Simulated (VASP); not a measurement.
Set up this calculation in VASP 6.6.1, as the native input.

```yaml
Task: single point
Functional: PBE
Potentials_or_basis: VASP PAW PBE potentials, release 64 (Sr_sv, B, Te)
Cutoff: 500 eV
k_mesh: 4 × 4 × 4
Occupations: gaussian, width 0.1 eV
Spin: no spin polarisation
Dipole_correction: no
Further_INCAR_settings: ALGO = Normal; EDIFF = 1e-06; NBANDS = 29
```

The structure of SrB2Te4 lies in POSCAR:

```
SrB2Te4
1.0
   -3.9140993161      3.9140993161      3.1682445471
    3.9140993161     -3.9140993161      3.1682445471
    3.9140993161      3.9140993161     -3.1682445471
Sr B Te
1 2 4
Direct
    0.0000000000      0.0000000000      0.0000000000
    0.5000000000      0.0000000000      0.5000000000
    0.0000000000      0.5000000000      0.5000000000
    0.9222824400      0.4222824400      0.8445648800
    0.0777175600      0.9222824400      0.5000000000
    0.4222824400      0.5777175600      0.5000000000
    0.5777175600      0.0777175600      0.1554351200
```

These files were run (other wordings do the same):

INCAR

```
ALGO = Normal
EDIFF = 1E-6
ENCUT = 500
GGA = PE
GGA_COMPAT = False
ISIF = 2
ISMEAR = 0
LASPH = True
LCHARG = False
LREAL = False
LWAVE = False
NBANDS = 29
NELM = 120
PREC = Accurate
SIGMA = 0.1
```

KPOINTS

```
k-points
0
Gamma
  4 4 4
```

Potentials or basis: VASP PAW PBE potentials, release 64 (Sr_sv, B, Te).

The run is started by

```console
$ cat potpaw_PBE.64/Sr_sv/POTCAR potpaw_PBE.64/B/POTCAR potpaw_PBE.64/Te/POTCAR > POTCAR
$ mpirun -np 1 vasp_std > vasp.out
```

Results of the run:

```yaml
Pressure: -3.6 GPa
Largest_force: 1.993 eV/Å
Band_gap_on_the_k_mesh: zero (bands 20 and 21 overlap by 0.29 eV)
```

Caveat: the cell stands under tension; semilocal functionals underestimate gaps, and a narrow one can read as zero; spin-orbit coupling is left out, which moves the levels of the heavy elements; forces of over 1 eV/Å act on the atoms, so gaps and moduli don't describe the material at rest.

It took 2.3 min on 1 thread of Intel Xeon 8259CL, on a shared host, peak memory 0.35 GiB.
